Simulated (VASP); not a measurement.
# PtSe in VASP: a series of runs

The runs below take PtSe through single point, with PBE.

All numbers are computed with VASP 6.6.1; they aren't measurements. Logs are shortened: lines on timing, memory, paths and dates and some standing lists are left out, and cuts for length are marked.

## Step 1: The cell of the first run

Symmetry: Fm-3m, No. 225, cubic system. Conventional cell: a = 5.670 Å, b = 5.670 Å, c = 5.670 Å, α = 90.00°, β = 90.00°, γ = 90.00°. Pt (site symmetry m-3m) has 6 Se at 2.84 Å within 3.7 Å. Se (site symmetry m-3m) has 6 Pt at 2.84 Å within 3.7 Å.

## Step 2: Single point, PBE (volume scaled by 1.04)

The input, INCAR:

```
PREC = Accurate
ENCUT = 520
EDIFF = 1E-7
ISMEAR = -1
SIGMA = 0.05
LREAL = F
LASPH = T
NELM = 60
ALGO = Normal
ISIF = 2
LWAVE = F
LCHARG = T
GGA = PE
LELF = T
LVHAR = T
NBANDS = 15
```

The input, KPOINTS:

```
regular mesh
0
Gamma
  8 8 8
```

The input, POSCAR:

```
PtSe
1.0
    0.0000000000      2.8352365521      2.8352365521
    2.8352365521      0.0000000000      2.8352365521
    2.8352365521      2.8352365521      0.0000000000
Pt Se
1 1
Direct
    0.5000000000      0.5000000000      0.5000000000
    0.0000000000      0.0000000000      0.0000000000
```

Potentials or basis: VASP PAW PBE potentials, release 64 (Pt, Se).

Command:

```console
cat potpaw_PBE.64/Pt/POTCAR potpaw_PBE.64/Se/POTCAR > POTCAR
mpirun -np 1 vasp_std > vasp.out
```

OUTCAR:

```text
PREC = Accurate
   ENCUT = 520
   EDIFF = 1E-7
   ISMEAR = -1
   LREAL = F
   LASPH = T
   NELM = 60
   ISIF = 2
   GGA = PE

 ion  position               nearest neighbor table
   1  0.500  0.500  0.500-   2 2.84   2 2.84   2 2.84   2 2.84   2 2.84   2 2.84
   2  0.000  0.000  0.000-   1 2.84   1 2.84   1 2.84   1 2.84   1 2.84   1 2.84

  LATTYP: Found a face centered cubic cell.
 ALAT       =     5.6704731042

  Lattice vectors:

 A1 = (   0.0000000000,   2.8352365521,   2.8352365521)
 A2 = (   2.8352365521,   0.0000000000,   2.8352365521)
 A3 = (   2.8352365521,   2.8352365521,   0.0000000000)

Analysis of symmetry for initial positions (statically):
=====================================================================
 Subroutine PRICEL returns:
 Original cell was already a primitive cell.

 Routine SETGRP: Setting up the symmetry group for a
 face centered cubic supercell.

 Subroutine GETGRP returns: Found 48 space group operations
 (whereof 48 operations were pure point group operations)
 out of a pool of 48 trial point group operations.

The static configuration has the point symmetry O_h .

Analysis of symmetry for dynamics (positions and initial velocities):
=====================================================================
 Subroutine PRICEL returns:
 Original cell was already a primitive cell.

 Routine SETGRP: Setting up the symmetry group for a
 face centered cubic supercell.

 Subroutine GETGRP returns: Found 48 space group operations
 (whereof 48 operations were pure point group operations)
 out of a pool of 48 trial point group operations.

The dynamic configuration has the point symmetry O_h .

 Subroutine INISYM returns: Found 48 space group operations
 (whereof 48 operations are pure point group operations),
 and found     1 'primitive' translations

----------------------------------------------------------------------------------------

                                     Primitive cell

  volume of cell :      45.5825

  direct lattice vectors                    reciprocal lattice vectors
     0.000000000  2.835236552  2.835236552    -0.176352128  0.176352128  0.176352128
     2.835236552  0.000000000  2.835236552     0.176352128 -0.176352128  0.176352128
     2.835236552  2.835236552  0.000000000     0.176352128  0.176352128 -0.176352128

  length of vectors
     4.009629985  4.009629985  4.009629985     0.305450846  0.305450846  0.305450846

  position of ions in fractional coordinates (direct lattice)
     0.500000000  0.500000000  0.500000000
     0.000000000  0.000000000  0.000000000

  ion indices of the primitive-cell ions
   primitive index   ion index
                 1           1
                 2           2

----------------------------------------------------------------------------------------

 KPOINTS: regular mesh

Automatic generation of k-mesh.
 Grid dimensions read from file:
 generate k-points for:    8    8    8

 Generating k-lattice:

  Cartesian coordinates                     Fractional coordinates (reciprocal lattice)
    -0.022044016  0.022044016  0.022044016     0.125000000  0.000000000  0.000000000
     0.022044016 -0.022044016  0.022044016     0.000000000  0.125000000  0.000000000
     0.022044016  0.022044016 -0.022044016     0.000000000  0.000000000  0.125000000

  Length of vectors
     0.038181356  0.038181356  0.038181356

  Shift w.r.t. Gamma in fractional coordinates (k-lattice)
     0.000000000  0.000000000  0.000000000

 Subroutine IBZKPT returns following result:
 ===========================================

 Found     29 irreducible k-points:

 Following reciprocal coordinates:
            Coordinates               Weight
  0.000000  0.000000  0.000000      1.000000
  0.125000  0.000000  0.000000      8.000000
  0.250000  0.000000  0.000000      8.000000
  0.375000  0.000000  0.000000      8.000000
  0.500000  0.000000  0.000000      4.000000
  0.125000  0.125000  0.000000      6.000000
[... 16 lines left out ...]
  0.500000  0.250000  0.125000     48.000000
 -0.375000  0.250000  0.125000     24.000000
 [... further k-points ...]
   k-points           NKPTS =     29   k-points in BZ     NKDIM =     29   number of bands    NBANDS=     15
   number of dos      NEDOS =    301   number of ions     NIONS =      2
   total plane-waves  NPLWV =  27000
   dimension x,y,z NGX =    30 NGY =   30 NGZ =   30
   dimension x,y,z NGXF=    60 NGYF=   60 NGZF=   60
   ions per type =               1   1
   NGX,Y,Z   is equivalent  to a cutoff of  12.44, 12.44, 12.44 a.u.
   NGXF,Y,Z  is equivalent  to a cutoff of  24.88, 24.88, 24.88 a.u.
 SYSTEM =  unknown system
   PREC   = accura    normal or accurate (medium, high low for compatibility)
   ISTART =      0    job   : 0-new  1-cont  2-samecut
   ICHARG =      2    charge: 1-file 2-atom 10-const
   ISPIN  =      1    spin polarized calculation?
   LNONCOLLINEAR =      F non collinear calculations
   LSORBIT =      F    spin-orbit coupling
   LASPH  =      T    aspherical Exc in radial PAW
   ENCUT  =  520.0 eV  38.22 Ry    6.18 a.u.   7.46  7.46  7.46*2*pi/ulx,y,z
   NELM   =     60;   NELMIN=  2; NELMDL= -5     # of ELM steps
   EDIFF  = 0.1E-06   stopping-criterion for ELM
   LREAL  =      F    real-space projection
   EDIFFG = 0.1E-05   stopping-criterion for IOM
   NSW    =      0    number of steps for IOM
   IBRION =     -1    ionic relax: 0-MD 1-quasi-New 2-CG
   NFREE  =      0    steps in history (QN), initial steepest desc. (CG)
   ISIF   =      2    stress and relaxation
   ISYM   =      2    0-nonsym 1-usesym 2-fastsym
   POTIM  = 0.5000    time-step for ionic-motion
   TEBEG  =    0.0;   TEEND  =   0.0 temperature during run
   PSTRESS=    0.0 pullay stress
   NELECT =      16.0000    total number of electrons
   NUPDOWN=      -1.0000    fix difference up-down
   EMIN   =  10.00;   EMAX   =-10.00  energy-range for DOS
   EFERMI =   0.00;   METHOD = LEGACY
   ISMEAR =    -1;   SIGMA  =   0.05  broadening in eV -4-tet -1-fermi 0-gaus
   EFERMI_NEDOS =   21; number of points for ismear=-14 and -15
   IALGO  =     38    algorithm
   IMIX   =      4    mixing-type and parameters
     AMIX     =   0.40;   BMIX     =  1.00
     AMIX_MAG =   1.60;   BMIX_MAG =  1.00
  volume/ion in A,a.u.               =      22.79       153.80
  Fermi-wavevector in a.u.,A,eV,Ry     =   1.154823  2.182300 18.144958  1.333617
  Thomas-Fermi vector in A             =   2.291457
   LORBIT       =      0    0 simple, 1 ext, 2 COOP (PROOUT), +10 PAW based schemes
   GGA     = PE    functional components
[... 5 lines left out ...]
 non-spin polarized calculation
  energy-cutoff  :      520.00
  volume of cell :       45.58
 maximum number of plane-waves:      1249
 NGX is ok and might be reduce to    30
   NGX = 15   NGY = 15   NGZ = 15

 number of electron      16.0000003 magnetization

 Free energy of the ion-electron system (eV)
  ---------------------------------------------------
  ext. energy  EPLUGINS =         0.00000000
  ---------------------------------------------------
  free energy    TOTEN  =        -9.11356841 eV

  energy without entropy =       -9.10229005  energy(sigma->0) =       -9.10792923

 E-fermi :   4.7350     XC(G=0): -10.4136

 val. band max:        4.7100328517   @ k =   0.5000   0.5000   0.0000
 cond. band min:       4.7598244187   @ k =  -0.3750   0.3750   0.0000
 fundamental gap:      0.0497915670
 Fermi energy:         4.7349957786

 k-point     1 :       0.0000    0.0000    0.0000
  band No.  band energies     occupation
      1      -8.9901      2.00000
      2       2.5245      2.00000
      3       2.5245      2.00000
      4       2.5819      2.00000
      5       2.5819      2.00000
      6       2.5819      2.00000
      7       3.6118      2.00000
      8       3.6118      2.00000
      9       3.6118      2.00000
     10       5.0740      0.00227
     11      15.0373      0.00000
     12      15.4391      0.00000
     13      15.4391      0.00000
     14      15.4391      0.00000
     15      16.5667      0.00000

 k-point     2 :       0.1250    0.0000    0.0000
  band No.  band energies     occupation
      1      -8.8763      2.00000
      2       1.8958      2.00000
      3       1.9615      2.00000
      4       1.9615      2.00000
      5       2.6601      2.00000
      6       2.6601      2.00000
      7       3.1016      2.00000
      8       4.3274      1.99942
      9       4.3274      1.99942
     10       6.3900      0.00000
     11      13.4589      0.00000
     12      14.6589      0.00000
     13      14.6589      0.00000
     14      15.5888      0.00000
     15      16.2624      0.00000

 k-point     3 :       0.2500    0.0000    0.0000
  band No.  band energies     occupation
      1      -8.5770      2.00000
      2       0.4150      2.00000
      3       1.2710      2.00000
      4       1.2710      2.00000
      5       2.8760      2.00000
      6       2.8760      2.00000
      7       3.1733      2.00000
      8       5.4141      0.00000
      9       5.4141      0.00000
     10       8.0068      0.00000
     11      11.7022      0.00000
     12      13.0001      0.00000
     13      13.0001      0.00000
     14      15.7114      0.00000
     15      16.5813      0.00000
[... 343 lines left out ...]
 k-point    23 :       0.5000    0.2500    0.1250
  band No.  band energies     occupation
      1      -8.1548      2.00000
      2      -0.4391      2.00000
      3       0.8178      2.00000
      4       1.1243      2.00000
      5       2.9430      2.00000
      6       3.2117      2.00000
      7       3.4754      2.00000
      8       4.4224      1.99616
      9       5.9039      0.00000
     10       8.7038      0.00000
     11      10.4356      0.00000
     12      12.6026      0.00000
     13      13.0523      0.00000
     14      16.1716      0.00000
     15      18.5525      0.00000

 k-point    24 :      -0.3750    0.2500    0.1250
  band No.  band energies     occupation
      1      -8.0472      2.00000
      2      -0.5856      2.00000
      3       0.7556      2.00000
      4       0.8296      2.00000
      5       3.1154      2.00000
      6       3.1982      2.00000
      7       3.4479      2.00000
      8       4.9560      0.02376
      9       5.4695      0.00000
     10       9.0183      0.00000
     11      10.0637      0.00000
     12      12.6401      0.00000
     13      13.0907      0.00000
     14      16.9507      0.00000
     15      17.6822      0.00000

 [... further k-points ...]
[... 5 lines left out ...]
  --------------------------------------------------------------------------------------
  -------------------------------------------------------------------------------------
  Total       -4.5982357     -4.5982357     -4.5982357     -0.0000000     -0.0000000      0.0000000
  in kB     -161.6232805   -161.6232805   -161.6232805     -0.0000000     -0.0000000      0.0000000
  external PRESSURE =    -161.6232805 kB  Pullay stress =       0.0000000 kB

 VOLUME and BASIS-vectors are now :
 -----------------------------------------------------------------------------
  energy-cutoff  :      520.00
  volume of cell :       45.58
      direct lattice vectors                 reciprocal lattice vectors
     0.000000000  2.835236552  2.835236552    -0.176352128  0.176352128  0.176352128
     2.835236552  0.000000000  2.835236552     0.176352128 -0.176352128  0.176352128
     2.835236552  2.835236552  0.000000000     0.176352128  0.176352128 -0.176352128

 POSITION                                       TOTAL-FORCE (eV/Angst)
 -----------------------------------------------------------------------------------
      2.83524      2.83524      2.83524        -0.000000     -0.000000     -0.000000
      0.00000      0.00000      0.00000         0.000000      0.000000      0.000000
 -----------------------------------------------------------------------------------
    total drift:                                0.000000     -0.000000      0.000000

  FREE ENERGIE OF THE ION-ELECTRON SYSTEM (eV)
  ---------------------------------------------------
  free  energy   TOTEN  =        -9.1135684072 eV

  energy  without entropy=       -9.1022900519  energy(sigma->0) =       -9.10792923
```

It took 22 s on 1 thread of Intel Xeon Platinum 8259CL at 2.50GHz (Skylake/Cascade Lake), shared host; peak memory 0.18 GiB.

What came out:

| Property | Result |
| --- | --- |
| Free energy | -9.1136 eV |
| Pressure | -16.2 GPa |
| Band gap on the k mesh | zero (band 8 reaches 6.79 eV, above the bottom of band 9 at 3.54 eV) |

Caveat: spin-orbit coupling is left out, which moves the levels of the heavy elements.

[end of part 1 of 2]
